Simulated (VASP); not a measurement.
Wanted: the native input for a VASP 6.6.1 run.

- Task: single point
- Functional: PBE
- Potentials or basis: VASP PAW PBE potentials, release 64 (Mn_pv, O)
- Cutoff: 520 eV
- k mesh: 14 × 14 × 14
- Occupations: gaussian, width 0.05 eV
- Spin: no spin polarisation
- Dipole correction: no
- Further INCAR settings: ALGO = Normal; EDIFF = 1e-06; NBANDS = 16

The structure of MnO lies in POSCAR:

```
MnO
1.0
    1.5313550565      0.8841282555      1.9916084554
   -1.5313550565      0.8841282555      1.9916084554
    0.0000000000     -1.7682565069      1.9916084572
Mn O
1 1
Direct
    1.0000000000      0.0000000000      0.0000000000
    0.5000000000      0.5000000000      0.5000000000
```

One way to write it, as run:

INCAR

```
SYSTEM = MnO
ALGO = Normal ; EDIFF = 1E-6
ENCUT = 520 ; GGA = PE
ISIF = 2 ; ISMEAR = 0
LASPH = .True. ; LCHARG = .True.
LELF = .True. ; LREAL = .False.
LVHAR = .True. ; LWAVE = .False.
NBANDS = 16 ; NELM = 80
PREC = Accurate ; SIGMA = 0.05
```

KPOINTS

```
k-points
0
Gamma
  14 14 14
  0 0 0
```

Potentials or basis: VASP PAW PBE potentials, release 64 (Mn_pv, O).

The run is started by

```bash
$ cat potpaw_PBE.64/Mn_pv/POTCAR potpaw_PBE.64/O/POTCAR > POTCAR
$ mpirun -np 1 vasp_std > vasp.out
```

It gave:

```json
{"Pressure": "12.2 GPa", "Band gap on the k mesh": "zero (an odd number of electrons rules out a gap without spin polarisation)"}
```

Caveat: the cell stands under pressure; an odd number of electrons without spin polarisation forces a metal; a magnetic or distorted state may lie lower; the run has no spin polarisation; semilocal functionals often make such compounds metallic where correlation or magnetic order opens a gap, which also shifts bond lengths.

Run time: 47 s on 1 thread of Intel(R) Xeon(R) Platinum 8259CL CPU @ 2.50GHz (Skylake/Cascade Lake) (shared host), peak memory 0.18 GiB.
